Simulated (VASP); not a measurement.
# Zn14SnS16 (a cell with a defect) in VASP: relaxation of the atoms with PBE

Aim: the relaxation of the atoms of Zn14SnS16 (a cell with a defect) with PBE.

Program: VASP 6.6.1. These are calculated values, not measurements. Logs are shortened: lines on timing, memory, paths and dates and some standing lists are left out, and cuts for length are marked.

## Step 1: The cell of the first run

The cell holds a defect, 31 atoms: a = 9.429 Å, b = 9.429 Å, c = 9.429 Å, α = 109.47°, β = 109.47°, γ = 109.47°.

## Step 2: Relaxation of the atoms, PBE

File INCAR:

```
PREC = Accurate
ENCUT = 450
EDIFF = 1E-7
ISMEAR = -1
SIGMA = 0.01
LREAL = Auto
LASPH = True
NELM = 120
ALGO = Normal
ISIF = 2
LWAVE = False
LCHARG = False
GGA = PE
IBRION = 2
NSW = 90
EDIFFG = -0.02
GGA_COMPAT = False
NELMIN = 4
```

File KPOINTS:

```
regular mesh
0
Gamma
  1 1 1
```

File POSCAR:

```
Zn14SnS16
1.0
   -5.4436607500      5.4436607500     -5.4436607500
    5.4436607500      5.4436607500      5.4436607500
    5.4436607500     -5.4436607500     -5.4436607500
Sn Zn S
1 14 16
Direct
    0.0000000000      0.0000000000      0.0000000000
    0.0000000000      0.2500000000      0.7500000000
    0.0000000000      0.5000000000      0.5000000000
    0.0000000000      0.7500000000      0.2500000000
    0.2500000000      0.0000000000      0.7500000000
    0.2500000000      0.2500000000      0.5000000000
    0.2500000000      0.7500000000      0.0000000000
    0.5000000000      0.0000000000      0.5000000000
    0.5000000000      0.2500000000      0.2500000000
    0.5000000000      0.5000000000      0.0000000000
    0.5000000000      0.7500000000      0.7500000000
    0.7500000000      0.0000000000      0.2500000000
    0.7500000000      0.2500000000      0.0000000000
    0.7500000000      0.5000000000      0.7500000000
    0.7500000000      0.7500000000      0.5000000000
    0.0000000000      0.0000000000      0.7500000000
    0.0000000000      0.2500000000      0.5000000000
    0.0000000000      0.5000000000      0.2500000000
    0.0000000000      0.7500000000      0.0000000000
    0.2500000000      0.0000000000      0.5000000000
    0.2500000000      0.2500000000      0.2500000000
    0.2500000000      0.5000000000      0.0000000000
    0.2500000000      0.7500000000      0.7500000000
    0.5000000000      0.0000000000      0.2500000000
    0.5000000000      0.2500000000      0.0000000000
    0.5000000000      0.5000000000      0.7500000000
    0.5000000000      0.7500000000      0.5000000000
    0.7500000000      0.0000000000      0.0000000000
    0.7500000000      0.2500000000      0.7500000000
    0.7500000000      0.5000000000      0.5000000000
    0.7500000000      0.7500000000      0.2500000000
```

Potentials or basis: VASP PAW PBE potentials, release 64 (Sn_d, Zn, S).

The run is started by

```bash
cat potpaw_PBE.64/Sn_d/POTCAR potpaw_PBE.64/Zn/POTCAR potpaw_PBE.64/S/POTCAR > POTCAR
mpirun -np 1 vasp_gam > vasp.out
```

OUTCAR:

```text
PREC = Accurate
   ENCUT = 450
   EDIFF = 1E-7
   ISMEAR = -1
   LREAL = Auto
   LASPH = True
   NELM = 120
   ISIF = 2
   GGA = PE
   IBRION = 2
   NSW = 90
   EDIFFG = -0.02
   NELMIN = 4

 ion  position               nearest neighbor table
   1  0.000  0.000  0.000-  16 2.36  19 2.36  21 2.36  28 2.36
   2  0.000  0.250  0.750-  16 2.36  17 2.36  22 2.36  29 2.36
   3  0.000  0.500  0.500-  17 2.36  18 2.36  23 2.36  30 2.36
   4  0.000  0.750  0.250-  18 2.36  19 2.36  20 2.36  31 2.36
   5  0.250  0.000  0.750-  16 2.36  20 2.36  23 2.36  25 2.36
   6  0.250  0.250  0.500-  17 2.36  20 2.36  21 2.36  26 2.36
[... 9 lines left out ...]
  16  0.000  0.000  0.750-   1 2.36   2 2.36   5 2.36  15 2.36
  17  0.000  0.250  0.500-   2 2.36   3 2.36   6 2.36  12 2.36
  18  0.000  0.500  0.250-   3 2.36   4 2.36  13 2.36
  19  0.000  0.750  0.000-   1 2.36   4 2.36   7 2.36  14 2.36
  20  0.250  0.000  0.500-   4 2.36   5 2.36   6 2.36   8 2.36
  21  0.250  0.250  0.250-   1 2.36   6 2.36   9 2.36
  22  0.250  0.500  0.000-   2 2.36   7 2.36  10 2.36
  23  0.250  0.750  0.750-   3 2.36   5 2.36   7 2.36  11 2.36
  24  0.500  0.000  0.250-   7 2.36   8 2.36   9 2.36  12 2.36
  25  0.500  0.250  0.000-   5 2.36   9 2.36  10 2.36  13 2.36
  26  0.500  0.500  0.750-   6 2.36  10 2.36  11 2.36  14 2.36
  27  0.500  0.750  0.500-   8 2.36  11 2.36  15 2.36
  28  0.750  0.000  0.000-   1 2.36  11 2.36  12 2.36  13 2.36
  29  0.750  0.250  0.750-   2 2.36   8 2.36  13 2.36  14 2.36
  30  0.750  0.500  0.500-   3 2.36   9 2.36  14 2.36  15 2.36
  31  0.750  0.750  0.250-   4 2.36  10 2.36  12 2.36  15 2.36

  LATTYP: Found a body centered cubic cell.
 ALAT       =    10.8873215000

  Lattice vectors:

 A1 = (  -5.4436607500,   5.4436607500,  -5.4436607500)
 A2 = (   5.4436607500,   5.4436607500,   5.4436607500)
 A3 = (   5.4436607500,  -5.4436607500,  -5.4436607500)

Analysis of symmetry for initial positions (statically):
=====================================================================
 Subroutine PRICEL returns:
 Original cell was already a primitive cell.

 Routine SETGRP: Setting up the symmetry group for a
 body centered cubic supercell.

 Subroutine GETGRP returns: Found  2 space group operations
 (whereof  2 operations were pure point group operations)
 out of a pool of 48 trial point group operations.

The static configuration has the point symmetry C_1h.

Analysis of symmetry for dynamics (positions and initial velocities):
=====================================================================
 Subroutine PRICEL returns:
 Original cell was already a primitive cell.

 Routine SETGRP: Setting up the symmetry group for a
 body centered cubic supercell.

 Subroutine GETGRP returns: Found  2 space group operations
 (whereof  2 operations were pure point group operations)
 out of a pool of 48 trial point group operations.

The dynamic configuration has the point symmetry C_1h.

 Subroutine INISYM returns: Found  2 space group operations
 (whereof  2 operations are pure point group operations),
 and found     1 'primitive' translations

----------------------------------------------------------------------------------------

                                     Primitive cell

  volume of cell :     645.2576

  direct lattice vectors                    reciprocal lattice vectors
    -5.443660750  5.443660750 -5.443660750     0.000000000  0.091849956 -0.091849956
     5.443660750  5.443660750  5.443660750     0.091849956  0.091849956  0.000000000
     5.443660750 -5.443660750 -5.443660750     0.091849956  0.000000000 -0.091849956

  length of vectors
     9.428696998  9.428696998  9.428696998     0.129895453  0.129895453  0.129895453

  position of ions in fractional coordinates (direct lattice)
     0.000000000  0.000000000  0.000000000
     0.000000000  0.250000000  0.750000000
     0.000000000  0.500000000  0.500000000
     0.000000000  0.750000000  0.250000000
     0.250000000  0.000000000  0.750000000
     0.250000000  0.250000000  0.500000000
[... 23 lines left out ...]
     0.750000000  0.500000000  0.500000000
     0.750000000  0.750000000  0.250000000

  ion indices of the primitive-cell ions
   primitive index   ion index
                 1           1
                 2           2
                 3           3
                 4           4
                 5           5
                 6           6
[... 23 lines left out ...]
                30          30
                31          31

----------------------------------------------------------------------------------------

 KPOINTS: regular mesh

Automatic generation of k-mesh.
 Grid dimensions read from file:
 generate k-points for:    1    1    1

 Generating k-lattice:

  Cartesian coordinates                     Fractional coordinates (reciprocal lattice)
     0.000000000  0.091849956 -0.091849956     1.000000000  0.000000000  0.000000000
     0.091849956  0.091849956  0.000000000     0.000000000  1.000000000  0.000000000
     0.091849956  0.000000000 -0.091849956     0.000000000  0.000000000  1.000000000

  Length of vectors
     0.129895453  0.129895453  0.129895453

  Shift w.r.t. Gamma in fractional coordinates (k-lattice)
     0.000000000  0.000000000  0.000000000

 Subroutine IBZKPT returns following result:
 ===========================================

 Found      1 irreducible k-points:

 Following reciprocal coordinates:
            Coordinates               Weight
  0.000000  0.000000  0.000000      1.000000
   k-points           NKPTS =      1   k-points in BZ     NKDIM =      1   number of bands    NBANDS=    166
   number of dos      NEDOS =    301   number of ions     NIONS =     31
   total plane-waves  NPLWV = 343000
   dimension x,y,z NGX =    70 NGY =   70 NGZ =   70
   dimension x,y,z NGXF=   140 NGYF=  140 NGZF=  140
   ions per type =               1  14  16
   NGX,Y,Z   is equivalent  to a cutoff of  12.34, 12.34, 12.34 a.u.
   NGXF,Y,Z  is equivalent  to a cutoff of  24.68, 24.68, 24.68 a.u.
 SYSTEM =  unknown system
   PREC   = accura    normal or accurate (medium, high low for compatibility)
   ISTART =      0    job   : 0-new  1-cont  2-samecut
   ICHARG =      2    charge: 1-file 2-atom 10-const
   ISPIN  =      1    spin polarized calculation?
   LNONCOLLINEAR =      F non collinear calculations
   LSORBIT =      F    spin-orbit coupling
   LASPH  =      T    aspherical Exc in radial PAW
   ENCUT  =  450.0 eV  33.07 Ry    5.75 a.u.  16.31 16.31 16.31*2*pi/ulx,y,z
   NELM   =    120;   NELMIN=  4; NELMDL= -5     # of ELM steps
   EDIFF  = 0.1E-06   stopping-criterion for ELM
   LREAL  =      T    real-space projection
   EDIFFG = -.2E-01   stopping-criterion for IOM
   NSW    =     90    number of steps for IOM
   IBRION =      2    ionic relax: 0-MD 1-quasi-New 2-CG
   NFREE  =      1    steps in history (QN), initial steepest desc. (CG)
   ISIF   =      2    stress and relaxation
   ISYM   =      2    0-nonsym 1-usesym 2-fastsym
   POTIM  = 0.5000    time-step for ionic-motion
   TEBEG  =    0.0;   TEEND  =   0.0 temperature during run
   PSTRESS=    0.0 pullay stress
   NELECT =     278.0000    total number of electrons
   NUPDOWN=      -1.0000    fix difference up-down
   EMIN   =  10.00;   EMAX   =-10.00  energy-range for DOS
   EFERMI =   0.00;   METHOD = LEGACY
   ISMEAR =    -1;   SIGMA  =   0.01  broadening in eV -4-tet -1-fermi 0-gaus
   EFERMI_NEDOS =   21; number of points for ismear=-14 and -15
   IALGO  =     38    algorithm
   IMIX   =      4    mixing-type and parameters
     AMIX     =   0.40;   BMIX     =  1.00
     AMIX_MAG =   1.60;   BMIX_MAG =  1.00
  volume/ion in A,a.u.               =      20.81       140.46
  Fermi-wavevector in a.u.,A,eV,Ry     =   1.236456  2.336563 20.800910  1.528824
  Thomas-Fermi vector in A             =   2.371064
   LORBIT       =      0    0 simple, 1 ext, 2 COOP (PROOUT), +10 PAW based schemes
   GGA     = PE    functional components
   LHFCALC =     F    Hartree Fock is set to
   AEXX    =    0.0000 exact exchange contribution
   IVDW    =     0    specifies the selected vdW correction
   LEPSILON=     F    determine dielectric tensor
   LRPA    =     F    only Hartree local field effects (RPA)
 conjugate gradient relaxation of ions
 non-spin polarized calculation
  energy-cutoff  :      450.00
  volume of cell :      645.26
 maximum number of plane-waves:      7014
 NGX is ok and might be reduce to    70
   NGX = 33   NGY = 33   NGZ = 33

--------------------------------------- Ionic step        1  -------------------------------------------

 number of electron     278.0000318 magnetization

 Free energy of the ion-electron system (eV)
  ---------------------------------------------------
  ext. energy  EPLUGINS =         0.00000000
  ---------------------------------------------------
  free energy    TOTEN  =      -105.63296903 eV

  energy without entropy =     -105.63296903  energy(sigma->0) =     -105.63296903

------------------------ aborting loop because EDIFF is reached ----------------------------------------

  FORCE on cell =-STRESS in cart. coord.  units (eV):
  Direction    XX          YY          ZZ          XY          YZ          ZX
  --------------------------------------------------------------------------------------
  -------------------------------------------------------------------------------------
  Total        5.7216201      5.7216201      5.3200005     -0.9265284     -0.3491891     -0.3491890
  in kB       14.2068061     14.2068061     13.2095830     -2.3005738     -0.8670378     -0.8670377
  external PRESSURE =      13.8743984 kB  Pullay stress =       0.0000000 kB
[... 176 lines left out ...]
  FREE ENERGIE OF THE ION-ELECTRON SYSTEM (eV)
  ---------------------------------------------------
  free  energy   TOTEN  =      -106.2977378569 eV

  energy  without entropy=     -106.2977378568  energy(sigma->0) =     -106.29773786

[... ionic steps 4 to 15 ...]

--------------------------------------- Ionic step       16  -------------------------------------------

 number of electron     277.9999995 magnetization

------------------------ aborting loop because EDIFF is reached ----------------------------------------
[... 125 lines left out ...]
--------------------------------------- Ionic step       18  -------------------------------------------

 number of electron     277.9999995 magnetization

 Free energy of the ion-electron system (eV)
  ---------------------------------------------------
  ext. energy  EPLUGINS =         0.00000000
  ---------------------------------------------------
  free energy    TOTEN  =      -106.51846708 eV

  energy without entropy =     -106.51846708  energy(sigma->0) =     -106.51846708

 E-fermi :   2.5954     XC(G=0):  -9.4211

 val. band max:        2.3318270935   @ k =   0.0000   0.0000   0.0000
 cond. band min:       3.5948128715   @ k =   0.0000   0.0000   0.0000
 fundamental gap:      1.2629857781
 Fermi energy:         2.5954235620

 k-point     1 :       0.0000    0.0000    0.0000
  band No.  band energies     occupation
      1     -19.7510      2.00000
      2     -19.7508      2.00000
      3     -19.7379      2.00000
      4     -19.6640      2.00000
      5     -19.6570      2.00000
      6     -11.1962      2.00000
[... 143 lines left out ...]
    150       6.5559      0.00000
    151       6.7577      0.00000
 [bands above 151 left out]

------------------------ aborting loop because EDIFF is reached ----------------------------------------

  FORCE on cell =-STRESS in cart. coord.  units (eV):
  Direction    XX          YY          ZZ          XY          YZ          ZX
  --------------------------------------------------------------------------------------
  -------------------------------------------------------------------------------------
  Total        3.8593507      3.8593507      3.6765451      0.1663632     -0.0267754     -0.0267770
  in kB        9.5827837      9.5827837      9.1288764      0.4130806     -0.0664834     -0.0664873
  external PRESSURE =       9.4314813 kB  Pullay stress =       0.0000000 kB
[... 46 lines left out ...]
  FREE ENERGIE OF THE ION-ELECTRON SYSTEM (eV)
  ---------------------------------------------------
  free  energy   TOTEN  =      -106.5184670841 eV

  energy  without entropy=     -106.5184670841  energy(sigma->0) =     -106.51846708

 reached required accuracy - stopping structural energy minimisation
```

It took 36 min on 1 thread of AMD EPYC 7R43 (Zen 3), shared host; peak memory 0.73 GiB.

What came out:

| Quantity | Value |
| --- | --- |
| Free energy | -106.5185 eV |
| Energy gained by relaxing | 28.6 meV/atom |
| Ionic steps | 18 |
| Pressure after relaxing | 0.9 GPa |
| Largest force after relaxing | 0.017 eV/Å |
| Band gap on the k mesh | 1.26 eV |

Forces on the atoms (eV/Å):
```
Sn  -0.011 -0.011 -0.004
Zn   0.006  0.004  0.002
Zn   0.003 -0.003 -0.001
Zn   0.008  0.007 -0.001
Zn   0.001  0.004  0.002
Zn   0.002 -0.001 -0.002
Zn   0.007  0.008 -0.001
Zn  -0.001 -0.001  0.009
Zn  -0.001  0.002 -0.002
Zn  -0.003  0.003 -0.001
Zn  -0.002 -0.004  0.005
Zn   0.004  0.001  0.002
Zn   0.004  0.006  0.002
Zn  -0.003 -0.003  0.006
Zn  -0.004 -0.002  0.005
S   -0.001  0.005  0.000
S    0.000  0.007 -0.002
S   -0.007 -0.010 -0.002
S    0.000  0.000  0.010
S    0.008 -0.003 -0.004
S   -0.003 -0.003 -0.017
S   -0.010 -0.007 -0.002
S    0.004 -0.003  0.000
S   -0.003  0.008 -0.004
S    0.007  0.000 -0.002
S   -0.001 -0.002  0.005
S   -0.005 -0.005 -0.007
S    0.005 -0.001  0.000
S    0.000  0.000  0.004
S   -0.002 -0.001  0.005
S   -0.003  0.004  0.000
```

The path:
| step | energy change (eV) | largest force (eV/Å) | pressure (GPa) |
| --- | --- | --- | --- |
| 1 | 0.0000 | 1.1491 | 1.39 |
| 2 | -0.5157 | 0.7636 | 1.34 |
| 3 | -0.6648 | 1.0073 | 1.43 |
| 4 | -0.7822 | 0.3677 | 1.31 |
| 5 | -0.7849 | 0.5325 | 1.30 |
| 6 | -0.8414 | 0.2681 | 1.19 |
| 7 | -0.8547 | 0.1821 | 1.12 |
| 8 | -0.8696 | 0.1290 | 1.09 |
| 9 | -0.8727 | 0.2452 | 1.07 |
| 10 | -0.8810 | 0.0951 | 1.00 |
| 11 | -0.8811 | 0.1288 | 0.99 |
| 12 | -0.8840 | 0.0397 | 0.95 |
| 13 | -0.8840 | 0.0410 | 0.94 |
| 14 | -0.8847 | 0.0418 | 0.94 |
| 15 | -0.8848 | 0.0539 | 0.94 |
| 16 | -0.8852 | 0.0299 | 0.94 |
| 17 | -0.8852 | 0.0359 | 0.94 |
| 18 | -0.8855 | 0.0169 | 0.94 |

Final structure:
```
CELL_PARAMETERS angstrom
-5.44366 5.44366 -5.44366
5.44366 5.44366 5.44366
5.44366 -5.44366 -5.44366
ATOMIC_POSITIONS crystal
Sn 0.00684 0.00497 0.00684
Zn 0.01122 0.27535 0.75951
Zn 0.99716 0.50020 0.48753
Zn 0.99775 0.74043 0.26334
Zn 0.26154 0.99987 0.75088
Zn 0.24891 0.24792 0.50132
Zn 0.26334 0.74043 0.99775
Zn 0.50235 0.99212 0.50235
Zn 0.50132 0.24792 0.24891
Zn 0.48753 0.50020 0.99716
Zn 0.49135 0.74088 0.73010
Zn 0.75088 0.99987 0.26154
Zn 0.75951 0.27535 0.01122
Zn 0.73855 0.48983 0.73855
Zn 0.73010 0.74088 0.49135
S 0.00139 0.00168 0.74430
S 0.00021 0.25189 0.49976
S 0.01263 0.50142 0.25089
S 0.99977 0.74099 0.99977
S 0.25047 0.99961 0.49979
S 0.25726 0.26411 0.25726
S 0.25089 0.50142 0.01263
S 0.24967 0.74841 0.74786
S 0.49979 0.99961 0.25047
S 0.49976 0.25189 0.00021
S 0.49849 0.49989 0.74890
S 0.48983 0.74187 0.48983
S 0.74430 0.00168 0.00139
S 0.75042 0.25100 0.75042
S 0.74890 0.49989 0.49849
S 0.74786 0.74841 0.24967
```

Caveat: the k points lie up to 0.82 Å⁻¹ apart; spin-orbit coupling is left out, which moves the levels of the heavy elements.
